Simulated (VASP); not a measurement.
A run of VASP 6.6.1 is set up as follows.

File POSCAR:

```
Fe
1.0
   -1.4984397099      0.0000000000      1.9651051623
    1.4984397099      0.0000000000      1.9651051623
    0.0000000000      3.8834793812      0.0000000000
Fe
2
Direct
    0.0000000000      0.0000000000      0.0000000000
    0.5000000000      0.5000000000      0.5000000000
```

File INCAR.step1:

```
ALGO     = Normal         # electronic algorithm
EDIFF    = 1E-4           # SCF threshold, eV
ENCUT    = 520            # plane-wave cutoff, eV
GGA      = PE             # functional
ISMEAR   = -1             # smearing method
LASPH    = T              # aspherical terms in the spheres
LCHARG   = F              # write CHGCAR
LREAL    = F              # projectors in reciprocal space
LWAVE    = T              # write WAVECAR
NBANDS   = 15             # bands
NELM     = 100            # most SCF steps
PREC     = Accurate       # precision mode
SIGMA    = 0.1            # smearing width, eV
```

File INCAR.step2:

```
ALGO     = Normal         # electronic algorithm
EDIFF    = 1E-7           # SCF threshold, eV
ENCUT    = 520            # plane-wave cutoff, eV
ISIF     = 2              # what is computed and relaxed
ISMEAR   = -1             # smearing method
ISTART   = 1            
LASPH    = T              # aspherical terms in the spheres
LCHARG   = F              # write CHGCAR
LMIXTAU  = T            
LREAL    = F              # projectors in reciprocal space
LWAVE    = F              # write WAVECAR
METAGGA  = R2SCAN         # meta-GGA
NBANDS   = 15             # bands
NELM     = 100            # most SCF steps
PREC     = Accurate       # precision mode
SIGMA    = 0.1            # smearing width, eV
```

Contents of KPOINTS:

```
k-points
0
Gamma
  11 11 7
```

Potentials or basis: VASP PAW PBE potentials, release 64 (Fe).

Run with:

```bash
$ cat potpaw_PBE.64/Fe/POTCAR > POTCAR
$ cp INCAR.step1 INCAR
$ mpirun -np 1 vasp_std > vasp.out
$ cp INCAR.step2 INCAR
$ mpirun -np 1 vasp_std > vasp.out
```

(1) What does it give for the band gap on the k mesh?

(2) What does it give for the pressure?

Answers

(1) zero (bands 8 and 9 overlap by 1.62 eV).

(2) -26.7 GPa.

Caveat: the cell stands under tension; the PAW data sets were made with another functional, which shifts forces and pressure a little; the run has no spin polarisation.

The r2SCAN single point behind this (2 atoms in its input) needed 81 s of wall time on one MPI rank of Intel Xeon 6975P-C (Granite Rapids). The host was shared with other jobs.
